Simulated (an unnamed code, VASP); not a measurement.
BN in VASP and in the unnamed code

POSCAR

```
BN
1.0
    0.0000000000      1.8048245542      1.8048245542
    1.8048245542      0.0000000000      1.8048245542
    1.8048245542      1.8048245542      0.0000000000
B N
1 1
Direct
    0.0000000000      0.0000000000      0.0000000000
    0.2500000000      0.2500000000      0.2500000000
```

INCAR.step1

```
ALGO     = Normal         # electronic algorithm
EDIFF    = 1E-5           # SCF threshold, eV
ENCUT    = 1460           # plane-wave cutoff, eV
GGA      = PE             # functional
GGA_COMPAT= F            
ISMEAR   = 0              # smearing method
LASPH    = T              # aspherical terms in the spheres
LCHARG   = F              # write CHGCAR
LREAL    = F              # projectors in reciprocal space
LWAVE    = T              # write WAVECAR
NBANDS   = 11             # bands
NELM     = 120            # most SCF steps
PREC     = Accurate       # precision mode
SIGMA    = 0.01           # smearing width, eV
```

File INCAR.step2:

```
ALGO     = Normal         # electronic algorithm
EDIFF    = 1E-6           # SCF threshold, eV
ENCUT    = 1460           # plane-wave cutoff, eV
GGA_COMPAT= F            
ISIF     = 2              # what is computed and relaxed
ISMEAR   = 0              # smearing method
ISTART   = 1            
LASPH    = T              # aspherical terms in the spheres
LCHARG   = F              # write CHGCAR
LMIXTAU  = T            
LREAL    = F              # projectors in reciprocal space
LWAVE    = F              # write WAVECAR
METAGGA  = R2SCAN         # meta-GGA
NBANDS   = 11             # bands
NELM     = 120            # most SCF steps
PREC     = Accurate       # precision mode
SIGMA    = 0.01           # smearing width, eV
```

The input KPOINTS:

```
k-points
0
Gamma
  8 8 8
```

Input for the unnamed code:

```yaml
crystal:
  lattice:
    - [0.0, 1.8048245542, 1.8048245542]
    - [1.8048245542, 0.0, 1.8048245542]
    - [1.8048245542, 1.8048245542, 0.0]
  atoms:
    - { symbol: B, position: [0.0, 0.0, 0.0] }
    - { symbol: "N", position: [0.25, 0.25, 0.25] }
kpoints:
  mp_grid: { grid: [8, 8, 8] }
hamiltonian:
  xc: r2scan
scf:
  occupations: { method: fixed }
  n_extra_bands: 24
output:
  forces: true
  stress: true
  eigenvalues: true
```

Alike in both runs: task single point; functional r2SCAN; k mesh 8 × 8 × 8; no spin polarisation.

```csv
,VASP,unnamed code
version,VASP 6.6.1,unnamed code
potentials or method,"VASP PAW PBE potentials, release 64 (B_h, N_h)",plane waves
plane-wave cutoff (eV),1460,500
occupations,"gaussian, width 0.01 eV",fixed
valence electrons in the cell,8,8
```

|  | VASP | unnamed code | unnamed code less VASP |
| --- | --- | --- | --- |
| gap on the k mesh at the Fermi level (eV) | 5.00 | 5.00 | +0.005 |
| pressure (GPa) | -0.4 | 0.0 | +0.46 |

VASP's potentials were made for PBE, not for r2SCAN.

Run times:

|  | VASP | unnamed code |
| --- | --- | --- |
| wall time | not given | 1.6 s |
| run on | 1 core | 4 threads |
| processor | AMD EPYC 7R13 (Zen 3) | Arm Neoverse N1 |
| launch command | `mpirun -np 1 vasp_std > vasp.out` | `dft run input.yaml --threads 4 --pin off --max-ram 3686MiB --backend cpu --events-out ev --progress --plain --runs-dir out` |

Each time is that of a single run on a shared host, so it is rough. A time includes anything else that the run computed. The unnamed code was a development build. These times show the scale of the cost.
